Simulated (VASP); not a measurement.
**Ir: single point with PBEsol**

The system is Ir.

```
Ir
1.0
     0.00000    1.88525    1.88525
     1.88525    0.00000    1.88525
     1.88525    1.88525    0.00000
Ir
1
Direct
  0.00000 0.00000 0.00000
```

- Program: VASP 6.6.1
- Task: single point
- Functional: PBEsol
- Potentials or basis: VASP PAW PBE potentials, release 64 (Ir)
- Cutoff: 520 eV
- k mesh: 12 × 12 × 12
- Occupations: fermi-dirac, width 0.05 eV
- Spin: no spin polarisation
- Dipole correction: no
- Further INCAR settings: ALGO = Normal; EDIFF = 1e-06; NBANDS = 10

```yaml
Pressure: 21.5 GPa
Band_gap_on_the_k_mesh: zero (an odd number of electrons rules out a gap without spin polarisation)
```

Levels at points of the mesh, in eV from the Fermi level:
```tsv
k point	band 1	band 2	band 3	band 4	band 5	band 6	band 7	band 8
(0.00, 0.00, 0.00)	-11.83	-4.29	-4.29	-4.29	-1.33	-1.33	14.16	20.05
(0.50, 0.00, 0.00)	-8.78	-4.40	-4.40	-1.00	0.96	0.96	7.76	13.69
(0.50, 0.50, 0.00)	-8.64	-8.03	0.93	1.59	1.59	1.61	11.19	11.88
```

Wall time 5.4 s on 1 thread of Intel(R) Xeon(R) 6975P-C (Granite Rapids) (shared host), peak memory 0.13 GiB.

Caveat: the cell stands under pressure; the PAW data sets were made with another functional, which shifts forces and pressure a little; spin-orbit coupling is left out, which moves the levels of the heavy elements.
